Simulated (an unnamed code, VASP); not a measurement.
HfB2 in VASP and in the unnamed code

```
Hf B
1.0
     3.46000    0.00000    0.00000
     0.00000    5.42132    0.00000
     0.00000    0.00000   20.26000
Hf B
5 10
Cartesian
  0.0000 0.0000 6.9088
  0.0000 2.7107 8.4960
  0.0000 5.4213 10.1300
  0.0000 2.7107 11.7640
  0.0000 5.4213 13.3512
  1.7300 3.5751 7.0447
  1.7300 1.8462 7.0447
  1.7300 0.8913 8.5336
  1.7300 4.5300 8.5336
  1.7300 3.6134 10.1300
  1.7300 1.8079 10.1300
  1.7300 0.8913 11.7264
  1.7300 4.5300 11.7264
  1.7300 3.5751 13.2153
  1.7300 1.8462 13.2153
```

Alike in both runs: functional PBE; k mesh 12 × 8 × 1; occupations methfessel-paxton of order 1, width 0.1 eV; no spin polarisation.

The unnamed code relaxed the structure, and its values are those at the end. VASP's run is a single point on that final structure, the one shown.

|  | VASP | unnamed code |
| --- | --- | --- |
| version | VASP 6.6.1 | unnamed code |
| potentials or method | VASP PAW PBE potentials, release 64 (Hf_pv, B) | scalar-relativistic, plane waves, PAW |
| plane-wave cutoff (eV) | 420 | 420 |
| valence electrons in the cell | 80 | 160 |

```csv
,VASP,unnamed code,unnamed code less VASP
gap on the k mesh at the Fermi level (eV),none,none,-
rms of the force components (eV/Å),0.014,0.001,-0.0136
```

A gap of «none» marks a metal or a gap that the smearing closes. With one functional, cell and mesh, what is left measures potentials, basis and numerics. VASP's potentials hold 80 valence electrons a cell and the unnamed code's 160, so a difference there can come from the potentials and not from the codes.

Neither program's run includes spin-orbit coupling.

Time and hardware:

|  | VASP | unnamed code |
| --- | --- | --- |
| wall time | not given | 38 s |
| run on | 1 core | 2 threads |
| processor | virtual AMD Turin | AMD EPYC 7R13 (Zen 3) |
| GPUs | none | 1 NVIDIA H100 GPU |
| launch command | `mpirun -np 1 vasp_std > vasp.out` | not recorded |

Each time is that of a single run on a shared host, so it is rough. The unnamed code's time covers its whole relaxation, of 6 steps. The unnamed code was a development build.
